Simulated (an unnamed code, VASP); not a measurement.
# Two plane-wave programs on Pt

Contents of INCAR:

```
ALGO = Normal
EDIFF = 1E-7
ENCUT = 520
ISIF = 2
ISMEAR = 0
LASPH = T
LCHARG = T
LELF = T
LREAL = F
LVHAR = T
LWAVE = F
NBANDS = 11
NELM = 100
PREC = Accurate
SIGMA = 0.15
```

The input KPOINTS:

```
k-points
0
Gamma
  20 20 20
```

Contents of POSCAR:

```
Pt
1.0
   -0.0973383644      1.9565011248      1.9565011248
    1.9565011248     -0.0973383644      1.9565011248
    1.9565011248      1.9565011248     -0.0973383644
Pt
1
Direct
    0.0000000000      0.0000000000      0.0000000000
```

Input for the unnamed code:

```yaml
crystal:
  lattice:
    - [-0.0973383644, 1.9565011248, 1.9565011248]
    - [1.9565011248, -0.0973383644, 1.9565011248]
    - [1.9565011248, 1.9565011248, -0.0973383644]
  atoms:
    - { symbol: Pt, position: [0.0, 0.0, 0.0] }
basis:
  ecutwfc: 420
kpoints:
  mp_grid: { grid: [20, 20, 20] }
hamiltonian:
  xc: lda
  pseudopotentials: { kind: paw, paw: { folder: soft_1 } }
scf:
  occupations: { method: gaussian, width: 0.15 }
output:
  forces: true
  stress: true
  eigenvalues: true
```

Change from the starting cell: equal engineering shear yz, xz and xy -0.0500, equal normal strain along x, y and z +0.0300.

Alike in both runs: task single point; functional LDA; k mesh 20 × 20 × 20; occupations gaussian, width 0.15 eV; no spin polarisation.

|  | VASP | unnamed code |
| --- | --- | --- |
| version | VASP 6.6.1 | unnamed code |
| potentials or method | VASP PAW LDA potentials, release 64 (Pt), cutoff 520 eV | scalar-relativistic, plane waves, PAW |
| valence electrons in the cell | 10 | 18 |

|  | VASP | unnamed code | unnamed code less VASP |
| --- | --- | --- | --- |
| gap on the k mesh at the Fermi level (eV) | none | none | - |
| pressure (GPa) | -19.3 | -19.8 | -0.56 |
| traceless stress, the component that is largest in VASP (GPa) | 2.49 | 2.40 | -0.091 |

LDA's correlation is that of Perdew and Zunger in VASP and of Perdew and Wang (1992) in the unnamed code. A gap of «none» marks a metal or a gap that the smearing closes. VASP's potentials hold 10 valence electrons a cell and the unnamed code's 18, so a difference there can come from the potentials and not from the codes.

Spin-orbit coupling is off throughout.

How long it took:

- unnamed code: 4.5 s of wall time on 1 thread of an Intel Xeon 6975P-C (Granite Rapids), started by `dft run input.yaml --threads 1 --pin off --max-ram 2048MiB --backend cpu --events-out ev --progress --plain --runs-dir out`.

Each run was timed once on a host shared with other jobs, which can slow it. A time includes anything else that the run computed. The unnamed code was a development build.
